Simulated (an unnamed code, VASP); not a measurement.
MoS2: VASP beside the unnamed code

File INCAR:

```
SYSTEM = MoS2
PREC = Accurate ; ENCUT = 520
EDIFF = 1E-7 ; ISMEAR = 0
SIGMA = 0.05 ; LREAL = .FALSE.
LASPH = .TRUE. ; NELM = 60
ALGO = Normal ; ISIF = 2
LWAVE = .FALSE. ; LCHARG = .TRUE.
GGA = PE ; IVDW = 12
LELF = .TRUE. ; LVHAR = .TRUE.
NBANDS = 35
```

Contents of KPOINTS:

```
Automatic mesh
0
G
  12 12 4
  0 0 0
```

POSCAR

```
MoS2
1.0
    3.2753000000      0.0000000000      0.0000000000
   -1.6376500000      2.8364930050      0.0000000000
    0.0000000000      0.0000000000     11.6603000000
Mo S
2 4
Direct
    0.6666666667      0.3333333333      0.2501439769
    0.3333333333      0.6666666667      0.7498560231
    0.3333333333      0.6666666667      0.3795985159
    0.6666666667      0.3333333333      0.8793132861
    0.3333333333      0.6666666667      0.1206867139
    0.6666666667      0.3333333333      0.6204014841
```

Input for the unnamed code:

```yaml
crystal:
  lattice:
    - [3.2753, 0.0, 0.0]
    - [-1.63765, 2.836493005, 0.0]
    - [0.0, 0.0, 11.6603]
  atoms:
    - { symbol: Mo, position: [0.6666666667, 0.3333333333, 0.2501439769] }
    - { symbol: Mo, position: [0.3333333333, 0.6666666667, 0.7498560231] }
    - { symbol: S, position: [0.3333333333, 0.6666666667, 0.3795985159] }
    - { symbol: S, position: [0.6666666667, 0.3333333333, 0.8793132861] }
    - { symbol: S, position: [0.3333333333, 0.6666666667, 0.1206867139] }
    - { symbol: S, position: [0.6666666667, 0.3333333333, 0.6204014841] }
basis:
  ecutwfc: 420
kpoints:
  mp_grid: { grid: [12, 12, 4] }
hamiltonian:
  xc: pbe
  pseudopotentials: { kind: paw, paw: { folder: soft_1 } }
  dispersion: d3bj
scf:
  occupations: { method: gaussian, width: 0.05 }
output:
  forces: true
  stress: true
  eigenvalues: true
  write_density: true
  write_potential: true
  elf: true
  volumetric_format: npy
```

Alike in both runs: task single point; functional PBE; dispersion D3(BJ); k mesh 12 × 12 × 4; occupations gaussian, width 0.05 eV; no spin polarisation.

|  | VASP | unnamed code |
| --- | --- | --- |
| version | VASP 6.6.1 | unnamed code |
| potentials or method | VASP PAW PBE potentials, release 64 (Mo_sv, S) | scalar-relativistic, plane waves, PAW |
| plane-wave cutoff (eV) | 520 | 420 |
| valence electrons in the cell | 52 | 52 |

|  | VASP | unnamed code | unnamed code less VASP |
| --- | --- | --- | --- |
| gap on the k mesh at the Fermi level (eV) | 0.20 | 0.18 | -0.019 |
| least direct gap on the mesh (eV) | 1.28 | 1.28 | -0.003 |
| pressure (GPa) | -5.0 | -4.9 | +0.12 |
| traceless stress, the component that is largest in VASP (GPa) | 8.38 | 8.40 | +0.020 |
| rms of the force components (eV/Å) | 0.107 | 0.113 | +0.0062 |

Atom by atom the forces differ by 0.006 eV/Å (rms over components).

Cost of the runs:

|  | VASP | unnamed code |
| --- | --- | --- |
| wall time | not given | 4.8 s |
| run on | 1 core | 4 threads |
| processor | Intel Xeon Platinum 8488C (Sapphire Rapids) | Arm Neoverse V1 |
| launch command | `mpirun -np 1 vasp_std > vasp.out` | `dft run input.yaml --threads 4 --pin off --max-ram 8192MiB --backend cpu --events-out ev --progress --plain --runs-dir out` |

Each run was timed once on a shared host, so it is rough. A time includes anything else that the run computed. The unnamed code was a development build.
